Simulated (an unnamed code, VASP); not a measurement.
B3As2 in VASP and in the unnamed code

Contents of INCAR:

```
ALGO = Normal
EDIFF = 1E-7
EDIFFG = -0.01
ENCUT = 600
GGA = PE
IBRION = 2
ISIF = 3
ISMEAR = 0
LASPH = T
LCHARG = F
LREAL = F
LWAVE = F
NELM = 100
NSW = 100
PREC = Accurate
SIGMA = 0.1
```

Contents of KPOINTS:

```
k-points
0
Gamma
  12 12 6
```

Contents of POSCAR:

```
B3As2
1.0
    3.1774415185      0.0000000000      0.0000000000
   -1.5887207593      2.7517450741      0.0000000000
    0.0000000000      0.0000000000      6.8359275942
B As
3 2
Direct
    0.0000000000      0.0000000000      0.0000000000
    0.3333333333      0.6666666667      0.4838753791
    0.6666666667      0.3333333333      0.5161246209
    0.3333333333      0.6666666667      0.1835940024
    0.6666666667      0.3333333333      0.8164059976
```

Input for the unnamed code:

```yaml
crystal:
  lattice:
    - [3.1774415185, 0.0, 0.0]
    - [-1.5887207593, 2.7517450741, 0.0]
    - [0.0, 0.0, 6.8359275942]
  atoms:
    - { symbol: B, position: [0.0, 0.0, 0.0] }
    - { symbol: B, position: [0.3333333333, 0.6666666667, 0.4838753791] }
    - { symbol: B, position: [0.6666666667, 0.3333333333, 0.5161246209] }
    - { symbol: As, position: [0.3333333333, 0.6666666667, 0.1835940024] }
    - { symbol: As, position: [0.6666666667, 0.3333333333, 0.8164059976] }
basis:
  ecutwfc: 420
kpoints:
  mp_grid: { grid: [12, 12, 6] }
hamiltonian:
  xc: pbe
scf:
  occupations: { method: gaussian, width: 0.1 }
output:
  forces: true
  stress: true
  eigenvalues: true
relax:
  adjacent_minimum: "off"
  f_tol: 0.01
  max_steps: 80
  cell: { stress_tol: 0.05 }
```

Alike in both runs: task relaxation of cell and atoms; functional PBE; k mesh 12 × 12 × 6; occupations gaussian, width 0.1 eV; no spin polarisation.

|  | VASP | unnamed code |
| --- | --- | --- |
| version | VASP 6.6.1 | unnamed code |
| potentials or method | VASP PAW PBE potentials, release 64 (B, As) | scalar-relativistic, plane waves, PAW |
| plane-wave cutoff (eV) | 600 | 420 |
| valence electrons in the cell | 19 | 39 |

|  | VASP | unnamed code | unnamed code less VASP |
| --- | --- | --- | --- |
| gap on the k mesh at the Fermi level, each at its own relaxed structure (eV) | none | none | - |
| relaxed volume (Å³/atom) | 11.92 | 11.90 | -0.022 |
| relaxed length of the cell vector where the two differ most in proportion (Å) | 6.776 | 6.767 | -0.0095 |

A gap of «none» marks a metal or a gap that the smearing closes. VASP's potentials hold 19 valence electrons a cell and the unnamed code's 39, so a difference there can come from the potentials and not from the codes.

How long it took:

|  | VASP | unnamed code |
| --- | --- | --- |
| wall time | not given | 18 s |
| run on | 1 core | 1 thread |
| processor | Intel Xeon 6975P-C (Granite Rapids) | AMD EPYC 9R45 (Zen 5) |
| launch command | `mpirun -np 1 vasp_std > vasp.out` | `dft run input.yaml --threads 1 --pin off --max-ram 2560MiB --backend cpu --events-out ev --progress --plain --runs-dir out` |

Each run was timed once on a host shared with other jobs, which can slow it. The unnamed code's time covers its whole relaxation, of 6 steps. The unnamed code was a development build. These times show the scale of the cost.
